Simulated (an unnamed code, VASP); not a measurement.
## W4N: VASP beside the unnamed code

```
W N
1.0
     4.73804    0.00000    0.00000
     0.00000    4.73804    0.00000
     0.00000    0.00000    4.73804
W N
4 1
Direct
  0.50000 0.50000 0.50000
  0.00000 0.50000 0.50000
  0.50000 0.00000 0.50000
  0.50000 0.50000 0.00000
  0.00000 0.00000 0.00000
```

Change from the starting cell: species swapped into the Mn4N type (Pm-3m, No. 221).

Alike in both runs: functional PBE; k mesh 8 × 8 × 8; occupations gaussian, width 0.1 eV; no spin polarisation.

The unnamed code relaxed the structure, and its values are those at the end. VASP's run is a single point on that final structure, the one shown.

|  | VASP | unnamed code |
| --- | --- | --- |
| version | VASP 6.6.1 | unnamed code |
| potentials or method | VASP PAW PBE potentials, release 64 (W_sv, N) | scalar-relativistic, plane waves, PAW |
| plane-wave cutoff (eV) | 520 | 420 |
| valence electrons in the cell | 61 | 61 |

The unnamed code gave:

* gap on the k mesh at the Fermi level (eV): none
* pressure (GPa): 0.0

Problem. What did VASP give for the same quantities?

Solution. gap on the k mesh at the Fermi level (eV): none; pressure (GPa): 1.0.

A gap of «none» marks a metal or a gap that the smearing closes.

Neither program's run includes spin-orbit coupling.

How long it took:

|  | VASP | unnamed code |
| --- | --- | --- |
| wall time | not given | 14 s |
| run on | 1 core | 1 thread |
| processor | AMD EPYC 7R13 | Intel Xeon 6975P-C (Granite Rapids) |
| launch command | `mpirun -np 1 vasp_std > vasp.out` | `dft run input.yaml --threads 1 --pin off --max-ram 2560MiB --backend cpu --events-out ev --progress --plain --runs-dir out` |

Each time is that of a single run on a host shared with other jobs, which can slow it. The unnamed code's time covers its whole relaxation, of 4 steps. The unnamed code was a development build.
